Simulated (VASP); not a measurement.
# Hg (Fm-3m) in VASP: single point with PBE

Aim: the single point of Hg with PBE.

All numbers are computed with VASP 6.6.1; they aren't measurements. Logs are shortened: lines on timing, memory, paths and dates and some standing lists are left out, and cuts for length are marked.

**1. The cell of the first run**

It takes space group Fm-3m (No. 225, cubic). The conventional cell has a = 5.158 Å, b = 5.158 Å, c = 5.158 Å, α = 90.00°, β = 90.00°, γ = 90.00°. Within 4.8 Å of Hg (site symmetry m-3m) lie 12 Hg at 3.65 Å.

**2. Single point, PBE**

Input file INCAR:

```
SYSTEM = Hg
ALGO = Normal ; EDIFF = 1E-6
ENCUT = 520 ; GGA = PE
ISIF = 2 ; ISMEAR = -1
LASPH = .TRUE. ; LCHARG = .FALSE.
LREAL = .FALSE. ; LWAVE = .FALSE.
NBANDS = 12 ; NELM = 80
PREC = Accurate ; SIGMA = 0.06122561905347299
```

Input file KPOINTS:

```
k-points
0
G
  37 37 37
  0 0 0
```

Input file POSCAR:

```
Hg
1.0
    0.0000000000      2.5789482122      2.5789482122
    2.5789482122      0.0000000000      2.5789482122
    2.5789482122      2.5789482122      0.0000000000
Hg
1
Direct
    0.0000000000      0.0000000000      0.0000000000
```

Potentials or basis: VASP PAW PBE potentials, release 64 (Hg).

The run is started by

```console
$ cat potpaw_PBE.64/Hg/POTCAR > POTCAR
$ mpirun -np 1 vasp_std > vasp.out
```

OUTCAR:

```text
SYSTEM = Hg
   EDIFF = 1E-6
   ENCUT = 520
   GGA = PE
   ISIF = 2
   ISMEAR = -1
   LASPH = .TRUE.
   LREAL = .FALSE.
   NELM = 80
   PREC = Accurate

 ion  position               nearest neighbor table
   1  0.000  0.000  0.000-

  LATTYP: Found a face centered cubic cell.
 ALAT       =     5.1578964244

  Lattice vectors:

 A1 = (   0.0000000000,   2.5789482122,   2.5789482122)
 A2 = (   2.5789482122,   0.0000000000,   2.5789482122)
 A3 = (   2.5789482122,   2.5789482122,   0.0000000000)

Analysis of symmetry for initial positions (statically):
=====================================================================
 Subroutine PRICEL returns:
 Original cell was already a primitive cell.

 Routine SETGRP: Setting up the symmetry group for a
 face centered cubic supercell.

 Subroutine GETGRP returns: Found 48 space group operations
 (whereof 48 operations were pure point group operations)
 out of a pool of 48 trial point group operations.

The static configuration has the point symmetry O_h .

Analysis of symmetry for dynamics (positions and initial velocities):
=====================================================================
 Subroutine PRICEL returns:
 Original cell was already a primitive cell.

 Routine SETGRP: Setting up the symmetry group for a
 face centered cubic supercell.

 Subroutine GETGRP returns: Found 48 space group operations
 (whereof 48 operations were pure point group operations)
 out of a pool of 48 trial point group operations.

The dynamic configuration has the point symmetry O_h .

 Subroutine INISYM returns: Found 48 space group operations
 (whereof 48 operations are pure point group operations),
 and found     1 'primitive' translations

----------------------------------------------------------------------------------------

                                     Primitive cell

  volume of cell :      34.3050

  direct lattice vectors                    reciprocal lattice vectors
     0.000000000  2.578948212  2.578948212    -0.193877488  0.193877488  0.193877488
     2.578948212  0.000000000  2.578948212     0.193877488 -0.193877488  0.193877488
     2.578948212  2.578948212  0.000000000     0.193877488  0.193877488 -0.193877488

  length of vectors
     3.647183538  3.647183538  3.647183538     0.335805659  0.335805659  0.335805659

  position of ions in fractional coordinates (direct lattice)
     0.000000000  0.000000000  0.000000000

  ion indices of the primitive-cell ions
[... 80 lines left out ...]
   ISIF   =      2    stress and relaxation
   ISYM   =      2    0-nonsym 1-usesym 2-fastsym
   POTIM  = 0.5000    time-step for ionic-motion
   TEBEG  =    0.0;   TEEND  =   0.0 temperature during run
   PSTRESS=    0.0 pullay stress
   NELECT =      12.0000    total number of electrons
   NUPDOWN=      -1.0000    fix difference up-down
   EMIN   =  10.00;   EMAX   =-10.00  energy-range for DOS
   EFERMI =   0.00;   METHOD = LEGACY
   ISMEAR =    -1;   SIGMA  =   0.06  broadening in eV -4-tet -1-fermi 0-gaus
   EFERMI_NEDOS =   21; number of points for ismear=-14 and -15
   IALGO  =     38    algorithm
   IMIX   =      4    mixing-type and parameters
     AMIX     =   0.40;   BMIX     =  1.00
     AMIX_MAG =   1.60;   BMIX_MAG =  1.00
  volume/ion in A,a.u.               =      34.31       231.50
  Fermi-wavevector in a.u.,A,eV,Ry     =   1.153496  2.179791 18.103262  1.330552
  Thomas-Fermi vector in A             =   2.290139
   LORBIT       =      0    0 simple, 1 ext, 2 COOP (PROOUT), +10 PAW based schemes
   GGA     = PE    functional components
   LHFCALC =     F    Hartree Fock is set to
   AEXX    =    0.0000 exact exchange contribution
   IVDW    =     0    specifies the selected vdW correction
   LEPSILON=     F    determine dielectric tensor
   LRPA    =     F    only Hartree local field effects (RPA)
 non-spin polarized calculation
  energy-cutoff  :      520.00
  volume of cell :       34.31
 maximum number of plane-waves:       942
   NGX = 13   NGY = 13   NGZ = 13

 number of electron      11.9999999 magnetization

 Free energy of the ion-electron system (eV)
  ---------------------------------------------------
  ext. energy  EPLUGINS =         0.00000000
  ---------------------------------------------------
  free energy    TOTEN  =        -0.17439664 eV

  energy without entropy =       -0.17433186  energy(sigma->0) =       -0.17436425

 E-fermi :  -0.0522     XC(G=0):  -8.8738

 val. band max:       -0.4342445858   @ k =  -0.3514   0.4865   0.1351
 cond. band min:       0.1765129200   @ k =  -0.4865   0.0270   0.0000
 fundamental gap:      0.6107575057
 Fermi energy:        -0.0522050683

 k-point     1 :       0.0000    0.0000    0.0000
  band No.  band energies     occupation
      1      -6.1354      2.00000
      2      -5.7552      2.00000
      3      -5.7552      2.00000
      4      -5.7552      2.00000
      5      -5.4737      2.00000
      6      -5.4737      2.00000
      7      11.8002      0.00000
      8      11.8002      0.00000
      9      11.8002      0.00000
     10      13.0022      0.00000
     11      15.2510      0.00000
     12      16.3072      0.00000
[... 331 lines left out ...]
 k-point    24 :       0.1351    0.0270    0.0000
  band No.  band energies     occupation
      1      -5.9080      2.00000
      2      -5.7326      2.00000
      3      -5.7126      2.00000
      4      -5.6783      2.00000
      5      -5.4859      2.00000
      6      -5.4663      2.00000
      7       9.0873      0.00000
      8      11.2033      0.00000
      9      11.5790      0.00000
     10      12.8926      0.00000
     11      15.7258      0.00000
     12      16.5744      0.00000

 [... further k-points ...]

------------------------ aborting loop because EDIFF is reached ----------------------------------------

  FORCE on cell =-STRESS in cart. coord.  units (eV):
  Direction    XX          YY          ZZ          XY          YZ          ZX
  --------------------------------------------------------------------------------------
  -------------------------------------------------------------------------------------
  Total       -0.0661662     -0.0661662     -0.0661662     -0.0000000     -0.0000000     -0.0000000
  in kB       -3.0902174     -3.0902174     -3.0902174     -0.0000000     -0.0000000     -0.0000000
  external PRESSURE =      -3.0902174 kB  Pullay stress =       0.0000000 kB

 VOLUME and BASIS-vectors are now :
 -----------------------------------------------------------------------------
  energy-cutoff  :      520.00
  volume of cell :       34.31
      direct lattice vectors                 reciprocal lattice vectors
     0.000000000  2.578948212  2.578948212    -0.193877488  0.193877488  0.193877488
     2.578948212  0.000000000  2.578948212     0.193877488 -0.193877488  0.193877488
     2.578948212  2.578948212  0.000000000     0.193877488  0.193877488 -0.193877488

 POSITION                                       TOTAL-FORCE (eV/Angst)
 -----------------------------------------------------------------------------------
      0.00000      0.00000      0.00000         0.000000     -0.000000      0.000000
 -----------------------------------------------------------------------------------
    total drift:                               -0.000000     -0.000000     -0.000000

  FREE ENERGIE OF THE ION-ELECTRON SYSTEM (eV)
  ---------------------------------------------------
  free  energy   TOTEN  =        -0.1743966405 eV

  energy  without entropy=       -0.1743318582  energy(sigma->0) =       -0.17436425
```

stdout:

```text
POSCAR found type information on POSCAR Hg
 POSCAR found :  1 types and       1 ions
 scaLAPACK will be used
 LDA part: xc-table for (Slater+PW92), standard interpolation
 POSCAR, INCAR and KPOINTS ok, starting setup
 FFT: planning ... GRIDC
 FFT: planning ... GRID_SOFT
 FFT: planning ... GRID
 WAVECAR not read
 entering main loop
```

It took 3.3 min on 1 thread of Intel Xeon Platinum 8488C (Sapphire Rapids), shared host; peak memory 0.59 GiB.

Results:

```
Free energy            : -0.1744 eV
Pressure               : -0.3 GPa
Band gap on the k mesh : 0.61 eV (least direct gap 1.58 eV)
```

Caveat: spin-orbit coupling is left out, which moves the levels of the heavy elements; an odd mesh through Γ misses points on the zone boundary, where band edges can lie.
